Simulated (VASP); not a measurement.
Li3Mg:

```xyz
4
Lattice="0.0000 3.4150 3.4150 3.4150 0.0000 3.4150 3.4150 3.4150 0.0000" Properties=species:S:1:pos:R:3 pbc="T T T"
Mg    0.0000    0.0000    0.0000
Li    3.4150    3.4150    3.4150
Li    1.7075    1.7075    1.7075
Li    5.1225    5.1225    5.1225
```

* Program: VASP 6.6.1
* Task: relaxation of cell and atoms
* Functional: LDA
* Potentials or basis: VASP PAW LDA potentials, release 64 (Mg, Li_sv)
* Cutoff: 750 eV
* k mesh: 6 × 6 × 6
* Occupations: methfessel-paxton, width 0.05 eV
* Spin: no spin polarisation

At the start: pressure -1.2 GPa; volume 19.91 Å³/atom.

Task: Where does the relaxation end?

Result: Over 3 steps the energy falls by 4.5 meV/atom and the volume is 18.82 Å³/atom (-5.5 %); space group Fm-3m (No. 225, to 0.1 Å) before and after.

Step by step:
| step | energy change (eV) | largest force (eV/Å) | pressure (GPa) | volume (Å³) |
| --- | --- | --- | --- | --- |
| 1 | 0.0000 | 0.0000 | -1.17 | 79.65 |
| 2 | -0.0103 | 0.0000 | -0.79 | 77.98 |
| 3 | -0.0179 | 0.0000 | -0.08 | 75.27 |

Final structure:
```yaml
crystal:
  lattice:
    - [0.00000, 3.35122, 3.35122]
    - [3.35122, 0.00000, 3.35122]
    - [3.35122, 3.35122, 0.00000]
  atoms:
    - { symbol: Mg, position: [0.00000, 0.00000, 0.00000] }
    - { symbol: Li, position: [0.50000, 0.50000, 0.50000] }
    - { symbol: Li, position: [0.25000, 0.25000, 0.25000] }
    - { symbol: Li, position: [0.75000, 0.75000, 0.75000] }
```

Run time: the LDA cell relaxation behind this (4 atoms in its input) took 50 s on one MPI rank of Intel Xeon Platinum 8259CL (Skylake/Cascade Lake). Launch command: `mpirun -np 1 vasp_std > vasp.out`. The host was shared with other jobs, which can slow a run.
